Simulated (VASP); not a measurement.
Wanted: the native input for a VASP 6.6.1 run.

* Task: single point
* Functional: PBE
* Potentials or basis: VASP PAW PBE potentials, release 64 (Si, C)
* Cutoff: 520 eV
* k mesh: 1 × 1 × 1, shifted
* Occupations: fermi-dirac, width 0.01 eV
* Spin: no spin polarisation
* Dipole correction: no
* Further INCAR settings: LREAL = Auto; ALGO = Normal; EDIFF = 1e-06; NBANDS = 88

The structure of Si32C (a cell with a defect) lies in POSCAR:

```
Si32C
1.0
   -5.4697269700      5.4697269700      5.4697269700
    5.4697269700     -5.4697269700      5.4697269700
    5.4697269700      5.4697269700     -5.4697269700
Si C
32 1
Direct
   -0.0136509556     -0.0049855322      0.2491684699
   -0.0071902126      0.2401808184     -0.0079190424
    0.0249632204      0.5253259469      0.7678055089
   -0.0049053637      0.7559952302      0.5002135417
    0.2484400058      0.0013454968      0.0084058126
    0.2370576278      0.2460344012      0.7513279040
    0.2560870054      0.4950004845      0.5001775253
    0.2359871904      0.7360257691      0.2436188328
    0.4924801576     -0.0074529314      0.7566954480
    0.4821926240      0.2080495071      0.5006079856
    0.4949893322      0.4862815849      0.2491570434
    0.5010549000      0.7482235443      0.0082508689
    0.7081804122     -0.0181140669      0.5003488319
    0.7574165992      0.2573513281      0.2330294559
    0.7401821009      0.4929011109     -0.0077721430
    0.7460592681      0.7372279315      0.7514183107
   -0.0229174145      0.0048938457      0.5001459881
    0.0055361081      0.2492098797      0.2462459292
   -0.0119665936      0.4881037965     -0.0081621076
    0.0033765854      0.7599936017      0.7544019149
    0.2297544296     -0.0152892458      0.2457669290
    0.2444100971      0.2446449352      0.0003134526
    0.2594470451      0.5031679854      0.7541157031
    0.2454892186      0.7454056706      0.5001433371
    0.4964469003     -0.0035958833      0.0084836959
    0.4838832019      0.2391111123      0.7549913410
    0.5051987997      0.4770508682      0.5002420624
    0.4845625777      0.7295581702      0.2456848408
    0.7389689690     -0.0161173493      0.7548014778
    0.7998627763      0.3004395848      0.5006612789
    0.7492182009      0.5054631639      0.2463034275
    0.7445608387      0.7444216178      0.0003273472
    0.6415363179      0.1413207650      0.5023829370
```

These files were run (other wordings do the same):

INCAR

```
SYSTEM = Si32C
PREC = Accurate
ENCUT = 520
EDIFF = 1E-6
ISMEAR = -1
SIGMA = 0.01
LREAL = Auto
LASPH = .True.
NELM = 120
ALGO = Normal
ISIF = 2
LWAVE = .False.
LCHARG = .False.
GGA = PE
NBANDS = 88
GGA_COMPAT = .False.
```

KPOINTS

```
Automatic mesh
0
Gamma
  1 1 1
  0.25 0.25 0.25
```

Potentials or basis: VASP PAW PBE potentials, release 64 (Si, C).

Command:

```sh
$ cat potpaw_PBE.64/Si/POTCAR potpaw_PBE.64/C/POTCAR > POTCAR
$ mpirun -np 1 vasp_std > vasp.out
```

It gave:

```json
{
 "Pressure": "1.4 GPa",
 "Largest force": "0.012 eV/Å"
}
```

Caveat: the k points lie up to 0.81 Å⁻¹ apart, too coarse for converged energies, forces and pressures.

It took 3.9 min on 1 thread of Intel Xeon 8481C (shared host), peak memory 0.66 GiB.
